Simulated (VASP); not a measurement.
# BaS (Fm-3m) in VASP: vibrations by perturbation theory with PBE

Aim: the vibrations by perturbation theory of BaS with PBE.

All numbers are computed with VASP 6.6.1; they aren't measurements. Logs are shortened: lines on timing, memory, paths and dates and some standing lists are left out, and cuts for length are marked.

### 1 The cell of the first run

The structure is cubic, space group Fm-3m (No. 225). The conventional cell has a = 6.429 Å, b = 6.429 Å, c = 6.429 Å, α = 90.00°, β = 90.00°, γ = 90.00°. Within 4.2 Å of Ba (site symmetry m-3m) lie 6 S at 3.21 Å. S (site symmetry m-3m) has 6 Ba at 3.21 Å within 4.2 Å.

### 2 Vibrations by perturbation theory, PBE

INCAR reads:

```
SYSTEM = BaS
PREC = Accurate
ENCUT = 500
EDIFF = 1E-8
ISMEAR = 0
SIGMA = 0.01
LREAL = .FALSE.
LASPH = .TRUE.
NELM = 120
ALGO = Normal
ISIF = 2
LWAVE = .FALSE.
LCHARG = .FALSE.
GGA = PE
NBANDS = 15
IBRION = 8
NSW = 1
LEPSILON = .TRUE.
GGA_COMPAT = .FALSE.
```

KPOINTS reads:

```
Automatic mesh
0
G
  6 6 6
  0 0 0
```

POSCAR reads:

```
BaS
1.0
    0.0000000000      3.2142589543      3.2142589543
    3.2142589543      0.0000000000      3.2142589543
    3.2142589543      3.2142589543      0.0000000000
Ba S
1 1
Direct
    0.0000000000      0.0000000000      0.0000000000
    0.5000000000      0.5000000000      0.5000000000
```

Potentials or basis: VASP PAW PBE potentials, release 64 (Ba_sv, S).

On the command line:

```sh
> cat potpaw_PBE.64/Ba_sv/POTCAR potpaw_PBE.64/S/POTCAR > POTCAR
> mpirun -np 1 vasp_std > vasp.out
```

OUTCAR:

```text
SYSTEM = BaS
   PREC = Accurate
   ENCUT = 500
   EDIFF = 1E-8
   ISMEAR = 0
   LREAL = .FALSE.
   LASPH = .TRUE.
   NELM = 120
   ISIF = 2
   GGA = PE
   IBRION = 8
   NSW = 1
   LEPSILON = .TRUE.

 ion  position               nearest neighbor table
   1  0.000  0.000  0.000-   2 3.21   2 3.21   2 3.21   2 3.21   2 3.21   2 3.21
   2  0.500  0.500  0.500-   1 3.21   1 3.21   1 3.21   1 3.21   1 3.21   1 3.21

  LATTYP: Found a face centered cubic cell.
 ALAT       =     6.4285179086

  Lattice vectors:

 A1 = (   0.0000000000,   3.2142589543,   3.2142589543)
 A2 = (   3.2142589543,   0.0000000000,   3.2142589543)
 A3 = (   3.2142589543,   3.2142589543,   0.0000000000)

Analysis of symmetry for initial positions (statically):
=====================================================================
 Subroutine PRICEL returns:
 Original cell was already a primitive cell.

 Routine SETGRP: Setting up the symmetry group for a
 face centered cubic supercell.

 Subroutine GETGRP returns: Found 48 space group operations
 (whereof 48 operations were pure point group operations)
 out of a pool of 48 trial point group operations.

The static configuration has the point symmetry O_h .

Analysis of symmetry for dynamics (positions and initial velocities):
=====================================================================
 Subroutine PRICEL returns:
 Original cell was already a primitive cell.

 Routine SETGRP: Setting up the symmetry group for a
 face centered cubic supercell.

 Subroutine GETGRP returns: Found 48 space group operations
 (whereof 48 operations were pure point group operations)
 out of a pool of 48 trial point group operations.

The dynamic configuration has the point symmetry O_h .

 Subroutine INISYM returns: Found 48 space group operations
 (whereof 48 operations are pure point group operations),
 and found     1 'primitive' translations

----------------------------------------------------------------------------------------

                                     Primitive cell

  volume of cell :      66.4160

  direct lattice vectors                    reciprocal lattice vectors
     0.000000000  3.214258954  3.214258954    -0.155556851  0.155556851  0.155556851
     3.214258954  0.000000000  3.214258954     0.155556851 -0.155556851  0.155556851
     3.214258954  3.214258954  0.000000000     0.155556851  0.155556851 -0.155556851

  length of vectors
     4.545648606  4.545648606  4.545648606     0.269432369  0.269432369  0.269432369

  position of ions in fractional coordinates (direct lattice)
     0.000000000  0.000000000  0.000000000
     0.500000000  0.500000000  0.500000000

  ion indices of the primitive-cell ions
   primitive index   ion index
                 1           1
                 2           2

----------------------------------------------------------------------------------------

 KPOINTS: Automatic mesh

Automatic generation of k-mesh.
 Grid dimensions read from file:
 generate k-points for:    6    6    6

 Generating k-lattice:
[... 426 lines left out ...]
 ------------------------------------------------------

 Free energy of the ion-electron system (eV)
  ---------------------------------------------------
  ---------------------------------------------------
  free energy    TOTEN  =        -0.79970523 eV

  energy without entropy =       -0.79970523

------------------------ aborting loop because EDIFF is reached ----------------------------------------

--------------------------------------- Ionic step        2  -------------------------------------------

------------------------ aborting loop because EDIFF is reached ----------------------------------------

--------------------------------------- Ionic step        3  -------------------------------------------

------------------------ aborting loop because EDIFF is reached ----------------------------------------

 PIEZOELECTRIC TENSOR FIELD DIRECTION 3  (e Angst)
 -----------------------------------------------------------------------------
     0.00037  0.00000  0.00000           (  0.00000  0.00000  0.00000)
     0.00000  0.00037 -0.00000           (  0.00000  0.00000 -0.00000)
     0.00000 -0.00000 -0.00286           (  0.00000 -0.00000  0.00000)

 PIEZOELECTRIC TENSOR FIELD DIRECTION 3  (C/m^2)
 -----------------------------------------------------------------------------
     0.00009  0.00000  0.00000
     0.00000  0.00009 -0.00000
     0.00000 -0.00000 -0.00069

--------------------------------------- Ionic step        4  -------------------------------------------

------------------------ aborting loop because EDIFF is reached ----------------------------------------

[... ionic steps 5 to 6 ...]

--------------------------------------- Ionic step        7  -------------------------------------------

 Free energy of the ion-electron system (eV)
  ---------------------------------------------------
  ---------------------------------------------------
  free energy    TOTEN  =        -0.11222389 eV

  energy without entropy =       -0.11222389

------------------------ aborting loop because EDIFF is reached ----------------------------------------

 INTERNAL STRAIN TENSOR  FOR ION    2  DIRECTION 1   (eV/Angst):
 -----------------------------------------------------------------------------
    -0.01563  0.00000 -0.00000
     0.00000  0.00315 -0.00000
     0.00000 -0.00000  0.00315

 MACROSCOPIC STATIC DIELECTRIC TENSOR (including local field effects in DFT)
 ------------------------------------------------------
           4.870652     0.000000    -0.000000
          -0.000000     4.870652     0.000000
           0.000000     0.000000     4.870652
 ------------------------------------------------------

 PIEZOELECTRIC TENSOR (including local field effects)  for field in x, y, z        (e  Angst)
          XX          YY          ZZ          XY          YZ          ZX
  --------------------------------------------------------------------------------
  x     0.00000     0.00000     0.00000     0.00000     0.00000     0.00000
  y     0.00000     0.00000     0.00000     0.00000     0.00000     0.00000
  z     0.00000     0.00000     0.00000     0.00000     0.00000     0.00000

 PIEZOELECTRIC TENSOR (including local field effects)  for field in x, y, z        (C/m^2)
          XX          YY          ZZ          XY          YZ          ZX
  --------------------------------------------------------------------------------
  x     0.00000     0.00000     0.00000     0.00000     0.00000     0.00000
  y     0.00000     0.00000     0.00000     0.00000     0.00000     0.00000
  z     0.00000     0.00000     0.00000     0.00000     0.00000     0.00000

 BORN EFFECTIVE CHARGES (including local field effects) (in |e|, cummulative output)
 ---------------------------------------------------------------------------------
 ion    1
    1     2.62004    -0.00000    -0.00000
    2     0.00000     2.62004    -0.00000
    3    -0.00000     0.00000     2.62004
 ion    2
    1    -2.62004     0.00000     0.00000
    2    -0.00000    -2.62004     0.00000
    3     0.00000    -0.00000    -2.62004

 INTERNAL STRAIN TENSOR FOR ION    2 for displacements in x,y,z  (eV/Angst):
          X           Y           Z          XY          YZ          ZX
  --------------------------------------------------------------------------------
  x     0.00000     0.00000     0.00000     0.00000     0.00000     0.00000
  y     0.00000     0.00000     0.00000     0.00000     0.00000     0.00000
  z     0.00000     0.00000     0.00000     0.00000     0.00000     0.00000

 SECOND DERIVATIVES (NOT SYMMETRIZED)
 ------------------------------------
               1X          1Y          1Z          2X          2Y          2Z
  1X    -1.917417    0.000000    0.000000    1.917417    0.000000    0.000000
  1Y     0.000000   -1.917417    0.000000    0.000000    1.917417    0.000000
  1Z     0.000000    0.000000   -1.917417    0.000000    0.000000    1.917417
  2X     1.921697    0.000000    0.000000   -1.921697    0.000000    0.000000
  2Y     0.000000    1.921697    0.000000    0.000000   -1.921697    0.000000
  2Z     0.000000    0.000000    1.921697    0.000000    0.000000   -1.921697

 Eigenvectors and eigenvalues of the dynamical matrix
 ----------------------------------------------------

   1 f  =    4.249610 THz    26.701085 2PiTHz  141.751720 cm-1    17.574965 meV
             X         Y         Z           dx          dy          dz
      0.000000  0.000000  0.000000     0.000000    0.434693    0.000000
      3.214259  3.214259  3.214259     0.000000   -0.900579    0.000000
[... 21 lines left out ...]
   6 f/i=    0.001855 THz     0.011654 2PiTHz    0.061867 cm-1     0.007671 meV
             X         Y         Z           dx          dy          dz
      0.000000  0.000000  0.000000     0.000000   -0.900579    0.000000
      3.214259  3.214259  3.214259     0.000000   -0.434693    0.000000

--------------------------------------------------------------------------------------------------------

 MACROSCOPIC STATIC DIELECTRIC TENSOR IONIC CONTRIBUTION
 ------------------------------------------------------
           9.743324     0.000000    -0.000000
           0.000000     9.743324    -0.000000
          -0.000000    -0.000000     9.743324
 ------------------------------------------------------

 ELASTIC MODULI CONTR FROM IONIC RELAXATION (kBar)
 Direction    XX          YY          ZZ          XY          YZ          ZX
 --------------------------------------------------------------------------------
 XX           0.0000      0.0000      0.0000      0.0000      0.0000      0.0000
 YY           0.0000      0.0000      0.0000      0.0000      0.0000      0.0000
 ZZ           0.0000      0.0000      0.0000      0.0000      0.0000      0.0000
 XY           0.0000      0.0000      0.0000      0.0000      0.0000      0.0000
 YZ           0.0000      0.0000      0.0000      0.0000      0.0000      0.0000
 ZX           0.0000      0.0000      0.0000      0.0000      0.0000      0.0000
 --------------------------------------------------------------------------------

 PIEZOELECTRIC TENSOR IONIC CONTR  for field in x, y, z        (C/m^2)
          XX          YY          ZZ          XY          YZ          ZX
  --------------------------------------------------------------------------------
  x     0.00000     0.00000     0.00000     0.00000     0.00000     0.00000
  y     0.00000     0.00000     0.00000     0.00000     0.00000     0.00000
  z     0.00000     0.00000     0.00000     0.00000     0.00000     0.00000
```

Run time: 4.4 min. Hardware: 1 thread of Intel Xeon Platinum 8488C (Sapphire Rapids), shared host; peak memory 0.28 GiB.

What came out:

```yaml
Electronic_dielectric_tensor_diagonal: 4.87
Born_charges_mean_of_the_diagonal: Ba +2.62; S -2.62 e
Highest_phonon_frequency_at_Γ_LO-TO_splitting_left_out: 142 cm⁻¹
```

Phonon frequencies in cm⁻¹ (negative: imaginary):
```tsv
q point	frequencies
(0.000, 0.000, 0.000)	0 0 0 142 142 142
```

Electronic dielectric tensor:
```
4.87 0.00 0.00
0.00 4.87 0.00
0.00 0.00 4.87
```

Born effective charge tensors (e):
atom 1, Ba
```
2.62 0.00 0.00
0.00 2.62 0.00
0.00 0.00 2.62
```
atom 2, S
```
-2.62  0.00  0.00
 0.00 -2.62  0.00
 0.00  0.00 -2.62
```

Caveat: spin-orbit coupling is left out, which moves the levels of the heavy elements.
